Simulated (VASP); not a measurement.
# InSb (F-43m) in VASP: further runs, part 2 of 2

VASP 6.6.1. Earlier steps stand in the parts before.

### Step 4. Elastic constants, PBE

This run uses another cell than the first one, of 28.12 Å³/atom.

INCAR reads:

```
PREC     = Accurate       # precision mode
ENCUT    = 600            # plane-wave cutoff, eV
EDIFF    = 1E-8           # SCF threshold, eV
ISMEAR   = 0              # smearing method
SIGMA    = 0.01           # smearing width, eV
LREAL    = False          # projectors in reciprocal space
LASPH    = True           # aspherical terms in the spheres
NELM     = 100            # most SCF steps
ALGO     = Normal         # electronic algorithm
ISIF     = 3              # what is computed and relaxed
LWAVE    = False          # write WAVECAR
LCHARG   = False          # write CHGCAR
GGA      = PE             # functional
IBRION   = 6              # ionic algorithm
NFREE    = 2            
POTIM    = 0.015          # step
NSW      = 1              # ionic steps
```

KPOINTS reads:

```
Automatic mesh
0
Gamma
  12 12 12
```

POSCAR reads:

```
InSb
1.0
    0.0000000000      3.0409979661      3.0409979661
    3.0409979661      0.0000000000      3.0409979661
    3.0409979661      3.0409979661      0.0000000000
In Sb
1 1
Direct
    0.0000000000      0.0000000000      0.0000000000
    0.7500000000      0.7500000000      0.7500000000
```

Potentials or basis: VASP PAW PBE potentials, release 64 (In_d, Sb).

Command:

```console
cat potpaw_PBE.64/In_d/POTCAR potpaw_PBE.64/Sb/POTCAR > POTCAR
mpirun -np 1 vasp_std > vasp.out
```

OUTCAR:

```text
PREC = Accurate
   ENCUT = 600
   EDIFF = 1E-8
   ISMEAR = 0
   LREAL = False
   LASPH = True
   NELM = 100
   ISIF = 3
   GGA = PE
   IBRION = 6
   NFREE = 2
   POTIM = 0.015
   NSW = 1

 ion  position               nearest neighbor table
   1  0.000  0.000  0.000-   2 2.63   2 2.63   2 2.63   2 2.63
   2  0.750  0.750  0.750-   1 2.63   1 2.63   1 2.63   1 2.63

  LATTYP: Found a face centered cubic cell.
 ALAT       =     6.0819959322

  Lattice vectors:

 A1 = (   0.0000000000,   3.0409979661,   3.0409979661)
 A2 = (   3.0409979661,   0.0000000000,   3.0409979661)
 A3 = (   3.0409979661,   3.0409979661,   0.0000000000)

Analysis of symmetry for initial positions (statically):
=====================================================================
 Subroutine PRICEL returns:
 Original cell was already a primitive cell.

 Routine SETGRP: Setting up the symmetry group for a
 face centered cubic supercell.

 Subroutine GETGRP returns: Found 24 space group operations
 (whereof 24 operations were pure point group operations)
 out of a pool of 48 trial point group operations.

The static configuration has the point symmetry T_d .

Analysis of symmetry for dynamics (positions and initial velocities):
=====================================================================
 Subroutine PRICEL returns:
 Original cell was already a primitive cell.

[... 748 lines left out ...]
  in kB      179.8331630    179.9668442    179.9668442      0.0000000     -7.4233803      0.0000000
  external PRESSURE =     179.9222838 kB  Pullay stress =       0.0000000 kB
[... 17 lines left out ...]
  FREE ENERGIE OF THE ION-ELECTRON SYSTEM (eV)
  ---------------------------------------------------
  free  energy   TOTEN  =        -6.2187898898 eV

  energy  without entropy=       -6.2187898898  energy(sigma->0) =       -6.21878989

 INTERNAL STRAIN TENSORS FROM STRAINED CELLS
 ============================================

 INTERNAL STRAIN TENSOR FOR ION    1 for displacements in x,y,z  (eV/Angst):
          X           Y           Z          XY          YZ          ZX
  --------------------------------------------------------------------------------
  x    -0.00000     0.00000     0.00000     0.00000   -17.35733    -0.00000
  y     0.00000     0.00000     0.00000    -0.00000     0.00000   -17.35648
  z     0.00000     0.00000    -0.00000   -17.35713    -0.00000     0.00000

 INTERNAL STRAIN TENSORS FROM DISPLACED ATOMS
 ============================================

 INTERNAL STRAIN TENSOR FOR ION    1 for displacements in x,y,z  (eV/Angst):
          X           Y           Z          XY          YZ          ZX
  --------------------------------------------------------------------------------
  x    -0.00000    -0.00000    -0.00000     0.00000   -17.38137     0.00000
  y     0.00000    -0.00000     0.00000     0.00000     0.00000   -17.38137
  z    -0.00000    -0.00000    -0.00000   -17.38137     0.00000     0.00000

 INTERNAL STRAIN TENSOR FOR ION    2 for displacements in x,y,z  (eV/Angst):
          X           Y           Z          XY          YZ          ZX
  --------------------------------------------------------------------------------
  x     0.00000     0.00000     0.00000     0.00000    17.37496     0.00000
  y     0.00000     0.00000     0.00000     0.00000     0.00000    17.37496
  z     0.00000     0.00000     0.00000    17.37496     0.00000     0.00000

 Eigenvectors and eigenvalues of the dynamical matrix
 ----------------------------------------------------

   1 f  =    6.901704 THz    43.364687 2PiTHz  230.216075 cm-1    28.543143 meV
             X         Y         Z           dx          dy          dz
      0.000000  0.000000  0.000000    -0.707134    0.121406    0.000000
      4.561497  4.561497  4.561497     0.686534   -0.117870   -0.000000
[... 21 lines left out ...]
   6 f/i=    0.000909 THz     0.005712 2PiTHz    0.030325 cm-1     0.003760 meV
             X         Y         Z           dx          dy          dz
      0.000000  0.000000  0.000000     0.037942   -0.636888    0.279563
      4.561497  4.561497  4.561497     0.039081   -0.655999    0.287952

--------------------------------------------------------------------------------------------------------

 ELASTIC MODULI CONTR FROM IONIC RELAXATION (kBar)
 Direction    XX          YY          ZZ          XY          YZ          ZX
 --------------------------------------------------------------------------------
 XX          -0.0000     -0.0000     -0.0000     -0.0000     -0.0000      0.0000
 YY          -0.0000     -0.0000     -0.0000     -0.0000     -0.0000     -0.0000
 ZZ          -0.0000     -0.0000     -0.0000     -0.0000     -0.0000      0.0000
 XY          -0.0000     -0.0000     -0.0000   -746.9736      0.0000      0.0000
 YZ          -0.0000     -0.0000     -0.0000      0.0000   -746.9736      0.0000
 ZX           0.0000     -0.0000      0.0000      0.0000      0.0000   -746.9736
 --------------------------------------------------------------------------------

 TOTAL ELASTIC MODULI (kBar)
 Direction    XX          YY          ZZ          XY          YZ          ZX
 --------------------------------------------------------------------------------
 XX        1045.7510    884.2429    884.2429     -0.0000     -0.0000      0.0000
 YY         884.2429   1045.7510    884.2429     -0.0000     -0.0000     -0.0000
 ZZ         884.2429    884.2429   1045.7510     -0.0000     -0.0000      0.0000
 XY          -0.0000     -0.0000     -0.0000    206.5086      0.0000     -0.0000
 YZ          -0.0000     -0.0000     -0.0000      0.0000    206.5086      0.0000
 ZX           0.0000     -0.0000      0.0000     -0.0000      0.0000    206.5086
 --------------------------------------------------------------------------------
```

Run time: 68 min. Hardware: 1 thread of Intel Xeon 8259CL, shared host; peak memory 0.83 GiB.

Results:

```yaml
Elastic_constants_C11_C12_C44: 123, 106, 21 GPa
Voigt_bulk_modulus: 112 GPa
Highest_phonon_frequency_at_Γ_LO-TO_splitting_left_out: 230 cm⁻¹
```

Phonon frequencies in cm⁻¹ (negative: imaginary):
```
              q point        frequencies
(0.000, 0.000, 0.000)  0 0 0 230 230 230
```

Elastic tensor in Voigt notation (GPa, in the Cartesian axes of the cell as first typed):
```
123 106 106   0   0   0
106 123 106   0   0   0
106 106 123   0   0   0
  0   0   0  21   0   0
  0   0   0   0  21   0
  0   0   0   0   0  21
```

Clamped-ion elastic tensor (GPa):
```
123 106 106   0   0   0
106 123 106   0   0   0
106 106 123   0   0   0
  0   0   0  95   0   0
  0   0   0   0  95   0
  0   0   0   0   0  95
```

On the elastic constants: the cell is under a pressure of 18.0 GPa, the mean of the first three numbers on the first "in kB" line of OUTCAR. That line isn't among those quoted here. By convention, VASP's IBRION = 6 tables give the curvature of the energy in logarithmic strain, while the moduli and stability follow from the slopes of stress against strain. In a stressed cell the two differ by the pressure in the nine constants of the upper-left block (C11, C12, …, C33). So 18.0 GPa was added to those nine, and the others, such as C44, are unchanged. That makes C11 123 GPa in place of 105, and the Voigt bulk modulus 112 GPa in place of 94. The table in the OUTCAR excerpt is as VASP printed it.

Caveat: the cell is under stress, which shifts elastic constants; spin-orbit coupling is left out, which moves the levels of the heavy elements.
